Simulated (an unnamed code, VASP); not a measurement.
**One calculation of Ga4Sb3As, two programs**

```xyz
8
Lattice="4.0533 0.0000 0.0000 0.0000 8.1066 0.0000 0.0000 0.0000 5.7322" Properties=species:S:1:pos:R:3 pbc="T T T"
Ga    0.0000    6.0800    0.0000
Ga    2.0267    4.0533    2.8661
Ga    0.0000    2.0267    0.0000
Ga    2.0267    0.0000    2.8661
Sb    2.0267    6.0800    4.2992
Sb    0.0000    4.0533    1.4331
Sb    2.0267    2.0267    4.2992
As    0.0000    0.0000    1.4331
```

Alike in both runs: task relaxation of cell and atoms; functional PBE; k mesh 4 × 2 × 4; occupations gaussian, width 0.1 eV; no spin polarisation.

```csv
,VASP,unnamed code
version,VASP 6.6.1,unnamed code
potentials or method,"VASP PAW PBE potentials, release 64 (Ga_d, Sb, As)","scalar-relativistic, plane waves, PAW"
plane-wave cutoff (eV),600,420
valence electrons in the cell,72,112
```

VASP gave:

```
gap on the k mesh at the Fermi level, each at its own relaxed structure (eV)  : 0.02
relaxed volume (Å³/atom)                                                      : 28.52
relaxed length of the cell vector where the two differ most in proportion (Å) : 8.715
```

Q: Which values does the unnamed code return?

A: gap on the k mesh at the Fermi level, each at its own relaxed structure (eV): 0.02; relaxed volume (Å³/atom): 28.50; relaxed length of the cell vector where the two differ most in proportion (Å): 8.702.

VASP's potentials hold 72 valence electrons a cell and the unnamed code's 112, so a difference there can come from the potentials and not from the codes.

Neither program's run includes spin-orbit coupling. Noted on VASP's run: the volume moved by over 15 %.

Time and hardware:

|  | VASP | unnamed code |
| --- | --- | --- |
| wall time | not given | 61 s |
| run on | 1 core | 1 thread |
| processor | Intel Xeon 8259CL | Intel Xeon Platinum 8488C (Sapphire Rapids) |
| launch command | `mpirun -np 1 vasp_std > vasp.out` | `dft run input.yaml --threads 1 --pin off --max-ram 2560MiB --backend cpu --events-out ev --progress --plain --runs-dir out` |

Each run was timed once on a host shared with other jobs, which can slow it. The unnamed code's time covers its whole relaxation, of 5 steps. The unnamed code was a development build. These times show the scale of the cost.
